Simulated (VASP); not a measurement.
# Si3HS (v.eh) in VASP: single point with PBE

Aim: the single point of Si3HS (v.eh) with PBE.

Program: VASP 6.6.1. These are calculated values, not measurements. Logs are shortened: lines on timing, memory, paths and dates and some standing lists are left out, and cuts for length are marked.

## 1. The cell of the first run

The cell holds a slab with vacuum, 10 atoms: a = 3.868 Å, b = 3.868 Å, c = 25.806 Å, α = 90.00°, β = 90.00°, γ = 120.00°.

## 2. Single point, PBE

File INCAR:

```
PREC = Accurate ; ENCUT = 400
EDIFF = 1E-6 ; ISMEAR = 0
SIGMA = 0.03 ; LREAL = F
LASPH = T ; NELM = 120
ALGO = Normal ; ISIF = 2
LWAVE = F ; LCHARG = F
LDIPOL = T ; IDIPOL = 3
DIPOL = 0.5 0.5 0.500 ; GGA = PE
NBANDS = 30 ; GGA_COMPAT = F
NELMDL = -8
```

File KPOINTS:

```
regular mesh
0
Gamma
  9 9 1
```

File POSCAR:

```
Si3HS
1.0
    3.8678605183      0.0000000000      0.0000000000
   -1.9339302089      3.3496655082      0.0000000000
    0.0000000000      0.0000000000     25.8057463658
Si S H
6 2 2
Direct
    0.0109776094      0.0059088941      0.3626802498
    0.6770431911      0.3389579309      0.3929591474
    0.6667386019      0.3333663154      0.4847027602
    0.3332663478      0.6666371739      0.5152974967
    0.3229608373      0.6610440272      0.6070409241
   -0.0109737418     -0.0059070035      0.6373192386
   -0.0588632769     -0.0299267962      0.7211784299
    0.0588568285      0.0299226475      0.2788216645
    0.3419197654      0.1698658442      0.7298877587
   -0.3419261626     -0.1698690334      0.2701123300
```

Potentials or basis: VASP PAW PBE potentials, release 64 (Si, S, H).

Started as:

```console
cat potpaw_PBE.64/Si/POTCAR potpaw_PBE.64/S/POTCAR potpaw_PBE.64/H/POTCAR > POTCAR
mpirun -np 1 vasp_std > vasp.out
```

OUTCAR:

```text
PREC = Accurate
   ENCUT = 400
   EDIFF = 1E-6
   ISMEAR = 0
   LREAL = F
   LASPH = T
   NELM = 120
   ISIF = 2
   GGA = PE
   NELMDL = -8

 ion  position               nearest neighbor table
   1  0.011  0.006  0.363-   8 2.17   2 2.36   2 2.37   2 2.37
   2  0.677  0.339  0.393-   1 2.36   1 2.37   1 2.37   3 2.37
   3  0.667  0.333  0.485-   2 2.37   4 2.37   4 2.37   4 2.37
   4  0.333  0.667  0.515-   5 2.37   3 2.37   3 2.37   3 2.37
   5  0.323  0.661  0.607-   6 2.36   6 2.37   6 2.37   4 2.37
   6  0.989  0.994  0.637-   7 2.17   5 2.36   5 2.37   5 2.37
   7  0.941  0.970  0.721-   9 1.36   6 2.17
   8  0.059  0.030  0.279-  10 1.36   1 2.17
   9  0.342  0.170  0.730-   7 1.36
  10  0.658  0.830  0.270-   8 1.36

  LATTYP: Found a hexagonal cell.
 ALAT       =     3.8678605183
 C/A-ratio  =     6.6718399600

  Lattice vectors:

 A1 = (   3.8678605183,   0.0000000000,   0.0000000000)
 A2 = (  -1.9339302089,   3.3496655082,   0.0000000000)
 A3 = (   0.0000000000,   0.0000000000,  25.8057463658)

Analysis of symmetry for initial positions (statically):
=====================================================================
 Subroutine PRICEL returns:
 Original cell was already a primitive cell.

 Routine SETGRP: Setting up the symmetry group for a
 hexagonal supercell.

 Subroutine GETGRP returns: Found  1 space group operations
 (whereof  1 operations were pure point group operations)
 out of a pool of 24 trial point group operations.

The static configuration has the point symmetry C_1 .

Analysis of symmetry for dynamics (positions and initial velocities):
=====================================================================
 Subroutine PRICEL returns:
 Original cell was already a primitive cell.

 Routine SETGRP: Setting up the symmetry group for a
 hexagonal supercell.

 Subroutine GETGRP returns: Found  1 space group operations
 (whereof  1 operations were pure point group operations)
 out of a pool of 24 trial point group operations.

The dynamic configuration has the point symmetry C_1 .

 Subroutine INISYM returns: Found  1 space group operations
 (whereof  1 operations are pure point group operations),
 and found     1 'primitive' translations

----------------------------------------------------------------------------------------

[... 122 lines left out ...]
   EFERMI =   0.00;   METHOD = LEGACY
   ISMEAR =     0;   SIGMA  =   0.03  broadening in eV -4-tet -1-fermi 0-gaus
   EFERMI_NEDOS =   21; number of points for ismear=-14 and -15
   IALGO  =     38    algorithm
   IMIX   =      4    mixing-type and parameters
     AMIX     =   0.40;   BMIX     =  1.00
     AMIX_MAG =   1.60;   BMIX_MAG =  1.00
  volume/ion in A,a.u.               =      33.43       225.62
  Fermi-wavevector in a.u.,A,eV,Ry     =   0.793000  1.498553  8.556008  0.628849
  Thomas-Fermi vector in A             =   1.898849
   LORBIT       =      0    0 simple, 1 ext, 2 COOP (PROOUT), +10 PAW based schemes
   GGA     = PE    functional components
   LHFCALC =     F    Hartree Fock is set to
   AEXX    =    0.0000 exact exchange contribution
   IVDW    =     0    specifies the selected vdW correction
   LEPSILON=     F    determine dielectric tensor
   LRPA    =     F    only Hartree local field effects (RPA)
 non-spin polarized calculation
 Gauss-broadening in eV      SIGMA  =   0.03
  energy-cutoff  :      400.00
  volume of cell :      334.34
 maximum number of plane-waves:      6105
 NGX is ok and might be reduce to    28
   NGX = 13   NGY = 13   NGZ = 85

 dipolmoment           0.000000      0.000000     -0.000002 electrons x Angstroem

 number of electron      38.0000003 magnetization

 dipolmoment           0.000000      0.000000      0.000003 electrons x Angstroem

 Free energy of the ion-electron system (eV)
  ---------------------------------------------------
  ext. energy  EPLUGINS =         0.00000000
  ---------------------------------------------------
  free energy    TOTEN  =       -48.67242711 eV

  energy without entropy =      -48.67242711  energy(sigma->0) =      -48.67242711

 E-fermi :   0.4432     XC(G=0):  -5.3095

 val. band max:        0.3045008330   @ k =   0.0000   0.0000   0.0000
 cond. band min:       1.0550039831   @ k =   0.0000   0.4444   0.0000
 fundamental gap:      0.7505031501
 Fermi energy:         0.4431938929

 k-point     1 :       0.0000    0.0000    0.0000
  band No.  band energies     occupation
      1     -13.7836      2.00000
      2     -13.7818      2.00000
      3     -11.3617      2.00000
      4     -10.5240      2.00000
      5      -9.7020      2.00000
      6      -6.2619      2.00000
[... 781 lines left out ...]
     29       5.3257      0.00000
     30       5.5220      0.00000

 [... further k-points ...]

------------------------ aborting loop because EDIFF is reached ----------------------------------------

 vacuum level on the upper side and lower side of the slab       (xc-potential included)        -0.108        -0.107

  FORCE on cell =-STRESS in cart. coord.  units (eV):
  Direction    XX          YY          ZZ          XY          YZ          ZX
  --------------------------------------------------------------------------------------
  -------------------------------------------------------------------------------------
  Total        0.4535484      1.0082294     -0.2951105     -0.4742521      0.0064956     -0.0067176
  in kB        2.1734296      4.8314922     -1.4141860     -2.2726429      0.0311271     -0.0321910
  external PRESSURE =       1.8635786 kB  Pullay stress =       0.0000000 kB

 VOLUME and BASIS-vectors are now :
 -----------------------------------------------------------------------------
  energy-cutoff  :      400.00
  volume of cell :      334.34
      direct lattice vectors                 reciprocal lattice vectors
     3.867860518  0.000000000  0.000000000     0.258540864  0.149268632  0.000000000
    -1.933930209  3.349665508  0.000000000     0.000000000  0.298537271  0.000000000
     0.000000000  0.000000000 25.805746366     0.000000000  0.000000000  0.038751059

 POSITION                                       TOTAL-FORCE (eV/Angst)
 -----------------------------------------------------------------------------------
      0.03103      0.01979      9.35923        -0.000445      0.001823     -0.013996
      1.96319      1.13540     10.14060        -0.002319     -0.005080     -0.005403
      1.93414      1.11667     12.50812         0.000056      0.002490     -0.005029
     -0.00020      2.23301     13.29764        -0.000065     -0.002499      0.004976
     -0.02925      2.21428     15.66514         0.002322      0.005089      0.005352
      1.90291      3.32988     16.44650         0.000392     -0.001860      0.014309
      1.76413      3.24942     18.61055         0.033579      0.018870     -0.015173
      0.16978      0.10023      7.19520        -0.033515     -0.018827      0.014930
      0.99399      0.56899     18.83530        -0.034441     -0.018798     -0.009340
      0.93992      2.78066      6.97045         0.034436      0.018792      0.009374
 -----------------------------------------------------------------------------------
    total drift:                                0.000000      0.000000      0.000000

  FREE ENERGIE OF THE ION-ELECTRON SYSTEM (eV)
  ---------------------------------------------------
  free  energy   TOTEN  =       -48.6724271076 eV

  energy  without entropy=      -48.6724271076  energy(sigma->0) =      -48.67242711

 vacuum level on the upper side and lower side of the slab         5.038         5.039
```

OSZICAR:

```text
N       E                     dE             d eps       ncg     rms          rms(c)
DAV:   1     0.159448322971E+03    0.15945E+03   -0.11858E+04  2460   0.792E+02
DAV:   2    -0.307591975809E+02   -0.19021E+03   -0.18337E+03  3372   0.162E+02
DAV:   3    -0.489880323570E+02   -0.18229E+02   -0.18003E+02  2952   0.512E+01
[... 20 lines left out ...]
DAV:  24    -0.486724187321E+02   -0.18256E-04   -0.90549E-07  2724   0.274E-03    0.665E-03
DAV:  25    -0.486724241206E+02   -0.53884E-05   -0.21104E-07  2498   0.145E-03    0.435E-03
DAV:  26    -0.486724258400E+02   -0.17194E-05   -0.76282E-08  2310   0.895E-04    0.134E-03
DAV:  27    -0.486724269173E+02   -0.10774E-05   -0.61411E-08  2352   0.722E-04    0.506E-04
DAV:  28    -0.486724271076E+02   -0.19024E-06   -0.14619E-08  2106   0.390E-04
   1 F= -.48672427E+02 E0= -.48672427E+02  d E =-.109107E-12
```

stdout:

```text
POSCAR found type information on POSCAR SiS H
 POSCAR found :  3 types and      10 ions
 scaLAPACK will be used
 LDA part: xc-table for (Slater+PW92), standard interpolation
 POSCAR, INCAR and KPOINTS ok, starting setup
 FFT: planning ... GRIDC
 FFT: planning ... GRID_SOFT
 FFT: planning ... GRID
 WAVECAR not read
 entering main loop
```

Wall time 19 min (1 thread of AMD EPYC 7R13, shared host); peak memory 0.45 GiB.

What came out:

- Free energy: -48.6724 eV
- Largest force: 0.041 eV/Å
- Band gap on the k mesh: 0.75 eV, indirect (least direct gap 1.28 eV)

Forces in eV/Å, atoms in the order of the input:
```
Si   0.000  0.002 -0.014
Si  -0.002 -0.005 -0.005
Si   0.000  0.002 -0.005
Si   0.000 -0.002  0.005
Si   0.002  0.005  0.005
Si   0.000 -0.002  0.014
S    0.034  0.019 -0.015
S   -0.034 -0.019  0.015
H   -0.034 -0.019 -0.009
H    0.034  0.019  0.009
```
